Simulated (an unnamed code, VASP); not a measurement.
# One calculation of La2Y2O, two programs

Contents of INCAR:

```
PREC = Accurate
ENCUT = 600
EDIFF = 1E-6
ISMEAR = 0
SIGMA = 0.2
LREAL = False
LASPH = True
NELM = 60
ALGO = Normal
ISIF = 3
LWAVE = False
LCHARG = False
GGA = PE
IBRION = 2
NSW = 36
EDIFFG = -0.08
```

Contents of KPOINTS:

```
regular mesh
0
Gamma
  5 5 5
```

Contents of POSCAR:

```
La2Y2O
1.0
   -2.4152127200      2.4152127200      5.3651807800
    2.4152127200     -2.4152127200      5.3651807800
    2.4152127200      2.4152127200     -5.3651807800
La Y O
2 2 1
Direct
    0.5053205200      0.0053205200      0.5000000000
    0.0053205200      0.5053205200      0.5000000000
    0.2852055700      0.7852055700      0.5000000000
    0.7852055700      0.2852055700      0.5000000000
    0.8995071000      0.8995071000      0.0000000000
```

Input for the unnamed code:

```yaml
crystal:
  lattice:
    - [-2.41521272, 2.41521272, 5.36518078]
    - [2.41521272, -2.41521272, 5.36518078]
    - [2.41521272, 2.41521272, -5.36518078]
  atoms:
    - { symbol: La, position: [0.50532052, 0.00532052, 0.5] }
    - { symbol: La, position: [0.00532052, 0.50532052, 0.5] }
    - { symbol: "Y", position: [0.28520557, 0.78520557, 0.5] }
    - { symbol: "Y", position: [0.78520557, 0.28520557, 0.5] }
    - { symbol: O, position: [0.8995071, 0.8995071, 0.0] }
basis:
  ecutwfc: 420
kpoints:
  mp_grid: { grid: [5, 5, 5] }
hamiltonian:
  xc: pbe
scf:
  occupations: { method: gaussian, width: 0.2 }
  lower_state_search: "off"
output:
  forces: true
  stress: true
  eigenvalues: true
relax:
  adjacent_minimum: "off"
  f_tol: 0.08
  max_steps: 16
  cell: { stress_tol: 0.8 }
```

Alike in both runs: task relaxation of cell and atoms; functional PBE; k mesh 5 × 5 × 5; occupations gaussian, width 0.2 eV; no spin polarisation.

|  | VASP | unnamed code |
| --- | --- | --- |
| version | VASP 6.6.1 | unnamed code |
| potentials or method | VASP PAW PBE potentials, release 64 (La, Y_sv, O), cutoff 600 eV | scalar-relativistic, plane waves, PAW |
| valence electrons in the cell | 50 | 50 |

VASP gave:

| Property | Result |
| --- | --- |
| gap on the k mesh at the Fermi level, each at its own relaxed structure (eV) | none |
| relaxed volume (Å³/atom) | 29.89 |
| relaxed length of the cell vector where the two differ most in proportion (Å) | 7.795 |

Question: What did the unnamed code give for the same quantities?

Answer: gap on the k mesh at the Fermi level, each at its own relaxed structure (eV): none; relaxed volume (Å³/atom): 30.22; relaxed length of the cell vector where the two differ most in proportion (Å): 7.876.

A gap of «none» marks a metal or a gap that the smearing closes.

The k mesh is coarse, so the values compare programs but aren't converged. Spin-orbit coupling is off throughout. Noted on VASP's run: the volume moved by over 15 %.

How long it took:

|  | unnamed code | VASP |
| --- | --- | --- |
| wall time | 138 s | not given |
| run on | 1 thread | 1 core |
| processor | Arm Neoverse V2 | Intel Xeon 6975P-C (Granite Rapids) |
| launch command | `dft run input.yaml --threads 1 --pin off --max-ram 2560MiB --backend cpu --events-out ev --progress --plain --runs-dir out` | `mpirun -np 1 vasp_std > vasp.out` |

Each run was timed once on a shared host, so it is rough. The unnamed code's time covers its whole relaxation, of 14 steps. The unnamed code was a development build.
